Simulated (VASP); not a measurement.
Input of a VASP 6.6.1 run:

File INCAR:

```
PREC = Accurate ; ENCUT = 600
EDIFF = 1E-8 ; ISMEAR = -1
SIGMA = 0.15 ; LREAL = F
LASPH = T ; NELM = 200
ALGO = Normal ; ISIF = 3
LWAVE = F ; LCHARG = F
GGA = PE ; IBRION = 6
NFREE = 2 ; POTIM = 0.015
NSW = 1 ; GGA_COMPAT = F
LMAXMIX = 6 ; KPAR = 4
```

File KPOINTS:

```
regular mesh
0
Gamma
  10 10 10
```

POSCAR

```
TmF4
1.0
   -2.5845939698      2.5845939698      2.5845939698
    2.5845939698     -2.5845939698      2.5845939698
    2.5845939698      2.5845939698     -2.5845939698
Tm F
1 4
Direct
    0.0000000000      0.0000000000      0.0000000000
    0.0000000000      0.0000000000      0.5000000000
    0.0000000000      0.5000000000      0.0000000000
    0.5000000000      0.0000000000      0.0000000000
    0.5000000000      0.5000000000      0.5000000000
```

Potentials or basis: VASP PAW PBE potentials, release 64 (Tm_3, F), 4f in core.

Run with:

```sh
$ cat potpaw_PBE.64/Tm_3/POTCAR potpaw_PBE.64/F/POTCAR > POTCAR
$ mpirun -np 4 vasp_std > vasp.out
```

(1) What does it give for the elastic constants C11, C12, C44?

(2) Estimate the Voigt bulk modulus.

(3) What does it give for the highest phonon frequency at Γ, LO-TO splitting left out?

Answers

(1) 119, 85, 44 GPa.

(2) 96 GPa.

(3) 371 cm⁻¹.

Caveat: some modes are imaginary; the run has no spin polarisation.

Time and hardware: the PBE elastic-constant run behind this (5 atoms in its input) took 22 min of wall time on 4 MPI ranks of Intel Xeon Platinum 8488C (Sapphire Rapids). The host was shared, so the time is rough.
